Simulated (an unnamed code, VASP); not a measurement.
## WC in VASP and in the unnamed code

Contents of INCAR:

```
  ALGO = Normal
  EDIFF = 1E-7
  EDIFFG = -0.001
  ENCUT = 600
  GGA = PS
  GGA_COMPAT = F
  IBRION = 2
  ISIF = 3
  ISMEAR = -1
  LASPH = T
  LCHARG = F
  LREAL = F
  LWAVE = F
  NELM = 120
  NELMIN = 4
  NSW = 80
  PREC = Accurate
  SIGMA = 0.15
```

Contents of KPOINTS:

```
k-points
0
Gamma
  18 18 16
```

File POSCAR:

```
WC
1.0
    2.8984102022      0.0000000000      0.0000000000
   -1.4492051011      2.5100968657      0.0000000000
    0.0000000000      0.0000000000      2.8277797159
W C
1 1
Direct
    0.0000000000      0.0000000000      0.0000000000
    0.6666666667      0.3333333333      0.5000000000
```

Input for the unnamed code:

```yaml
crystal:
  lattice:
    - [2.8984102022, 0.0, 0.0]
    - [-1.4492051011, 2.5100968657, 0.0]
    - [0.0, 0.0, 2.8277797159]
  atoms:
    - { symbol: W, position: [0.0, 0.0, 0.0] }
    - { symbol: C, position: [0.6666666667, 0.3333333333, 0.5] }
basis:
  ecutwfc: 420
kpoints:
  mp_grid: { grid: [18, 18, 16] }
hamiltonian:
  xc: pbesol
scf:
  occupations: { method: fermi_dirac, width: 0.15 }
output:
  forces: true
  stress: true
  eigenvalues: true
  write_density: true
  write_potential: true
  elf: true
  volumetric_format: npy
relax:
  adjacent_minimum: "off"
  f_tol: 0.001
  max_steps: 60
  cell: { stress_tol: 0.01 }
```

Alike in both runs: task relaxation of cell and atoms; functional PBEsol; k mesh 18 × 18 × 16; occupations fermi-dirac, width 0.15 eV; no spin polarisation.

|  | VASP | unnamed code |
| --- | --- | --- |
| version | VASP 6.6.1 | unnamed code |
| potentials or method | VASP PAW PBE potentials, release 64 (W_sv, C) | scalar-relativistic, plane waves, PAW |
| plane-wave cutoff (eV) | 600 | 420 |
| valence electrons in the cell | 18 | 18 |

```tsv
	VASP	unnamed code	unnamed code less VASP
gap on the k mesh at the Fermi level, each at its own relaxed structure (eV)	none	none	-
relaxed volume (Å³/atom)	10.32	10.29	-0.030
relaxed length of the cell vector where the two differ most in proportion (Å)	2.830	2.826	-0.0031
```

VASP's potentials were made for PBE, not for PBEsol. A gap of «none» marks a metal or a gap that the smearing closes.

Spin-orbit coupling is off throughout.

Run times:

|  | VASP | unnamed code |
| --- | --- | --- |
| wall time | not given | 37 s |
| run on | 1 core | 1 thread |
| processor | virtual AMD Turin | not recorded |
| launch command | `mpirun -np 1 vasp_std > vasp.out` | `dft run input.yaml --threads 1 --pin off --max-ram 2560MiB --backend cpu --events-out ev --progress --plain --runs-dir out` |

Each run was timed once on a shared host, so it is rough. The unnamed code's time covers its whole relaxation, of 4 steps. The unnamed code was a development build.
